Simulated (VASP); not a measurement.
Set up this calculation in VASP 6.6.1, as the native input.

* Task: single point
* Functional: PBE
* Potentials or basis: VASP PAW PBE potentials, release 64 (Ge_d)
* Cutoff: 520 eV
* k mesh: 18 × 18 × 18
* Occupations: gaussian, width 0.15 eV
* Spin: no spin polarisation
* Dipole correction: no
* Further INCAR settings: ALGO = Normal; EDIFF = 1e-07; NBANDS = 21

The structure of Ge lies in POSCAR:

```
Ge
1.0
    0.0000000000      2.8805347709      2.9669508140
    2.8805347709      0.0000000000      2.9669508140
    2.8805347709      2.8805347709      0.0000000000
Ge
2
Direct
    0.5000000000      0.5000000000      0.5000000000
    0.7500000000      0.7500000000      0.7500000000
```

This cell differs from its parent crystal: strain +0.000 along x and y, +0.030 along z.

One way to write it, as run:

INCAR

```
SYSTEM = Ge
  ALGO = Normal
  EDIFF = 1E-7
  ENCUT = 520
  GGA = PE
  ISIF = 2
  ISMEAR = 0
  LASPH = .TRUE.
  LCHARG = .FALSE.
  LREAL = .FALSE.
  LWAVE = .FALSE.
  NBANDS = 21
  NELM = 80
  PREC = Accurate
  SIGMA = 0.15
```

KPOINTS

```
k-points
0
G
  18 18 18
  0 0 0
```

Potentials or basis: VASP PAW PBE potentials, release 64 (Ge_d).

Run with:

```bash
$ cat potpaw_PBE.64/Ge_d/POTCAR > POTCAR
$ mpirun -np 1 vasp_std > vasp.out
```

Results of the run:

The pressure is -1.7 GPa and the band gap on the k mesh is zero (bands 14 and 15 overlap by 0.14 eV).

Caveat: the cell differs from its parent crystal (strain +0.000 along x and y, +0.030 along z); semilocal functionals underestimate gaps, and a narrow one can read as zero.

It took 2.4 min on 1 thread of Intel(R) Xeon(R) 6975P-C (Granite Rapids) (shared host), peak memory 0.48 GiB.
